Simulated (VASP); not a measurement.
Write the native input for VASP 6.6.1 that does the following.

```yaml
Task: single point
Functional: r2SCAN
Dispersion: rVV10
Potentials_or_basis: VASP PAW PBE potentials, release 64 (S, W_sv)
Cutoff: 440 eV
k_mesh: 15 × 15 × 1
Occupations: gaussian, width 0.04 eV
Spin: no spin polarisation
Dipole_correction: yes
Further_INCAR_settings: ALGO = Normal; EDIFF = 1e-06; NBANDS = 20
```

WS2, a slab with vacuum:

```xyz
3
Lattice="3.1700 0.0000 0.0000 -1.5850 2.7453 0.0000 0.0000 0.0000 30.3721" Properties=species:S:1:pos:R:3 pbc="T T T"
S     1.5850    0.9151   19.2024
S     1.5850    0.9151   22.4198
W     0.0000    1.8302   20.8726
```

The input as run:

POSCAR

```
WS2
1.0
    3.1699807571      0.0000000000      0.0000000000
   -1.5849903785      2.7452838651      0.0000000000
    0.0000000000      0.0000000000     30.3721072281
S W
2 1
Direct
    0.6666666667      0.3333333333      0.6322372236
    0.6666666667      0.3333333333      0.7381691374
    0.3333333333      0.6666666667      0.6872306191
```

INCAR.step1

```
PREC = Accurate ; ENCUT = 440
ISMEAR = 0 ; SIGMA = 0.04
LREAL = F ; LASPH = T
NELM = 120 ; LDIPOL = T
IDIPOL = 3 ; DIPOL = 0.5 0.5 0.686
NBANDS = 20 ; GGA = PE
ALGO = Normal ; EDIFF = 1E-5
LWAVE = T ; LCHARG = F
GGA_COMPAT = F ; NELMDL = -8
```

INCAR.step2

```
PREC = Accurate ; ENCUT = 440
EDIFF = 1E-6 ; ISMEAR = 0
SIGMA = 0.04 ; LREAL = F
LASPH = T ; NELM = 120
ALGO = Normal ; ISIF = 2
LWAVE = F ; LCHARG = T
LDIPOL = T ; IDIPOL = 3
DIPOL = 0.5 0.5 0.686 ; METAGGA = R2SCAN
LMIXTAU = T ; LUSE_VDW = T
IVDW_NL = 2 ; BPARAM = 11.95
CPARAM = 0.0093 ; LELF = T
LVHAR = T ; LVACPOTAV = T
NBANDS = 20 ; ISTART = 1
GGA_COMPAT = F
```

KPOINTS

```
regular mesh
0
Gamma
  15 15 1
```

Potentials or basis: VASP PAW PBE potentials, release 64 (S, W_sv).

Command:

```console
$ cat potpaw_PBE.64/S/POTCAR potpaw_PBE.64/W_sv/POTCAR > POTCAR
$ cp INCAR.step1 INCAR
$ mpirun -np 1 vasp_std > vasp.out
$ cp INCAR.step2 INCAR
$ mpirun -np 1 vasp_std > vasp.out
```

Results of the run:

| Property | Result |
| --- | --- |
| Largest force | 1.879 eV/Å |
| Band gap on the k mesh | 2.03 eV (least direct gap 2.09 eV) |

Caveat: the PAW data sets were made with another functional, which shifts forces and pressure a little; spin-orbit coupling is left out, which moves the levels of the heavy elements.

Wall time 8.7 min on 1 thread of Intel Xeon 8481C, on a shared host, peak memory 0.86 GiB.
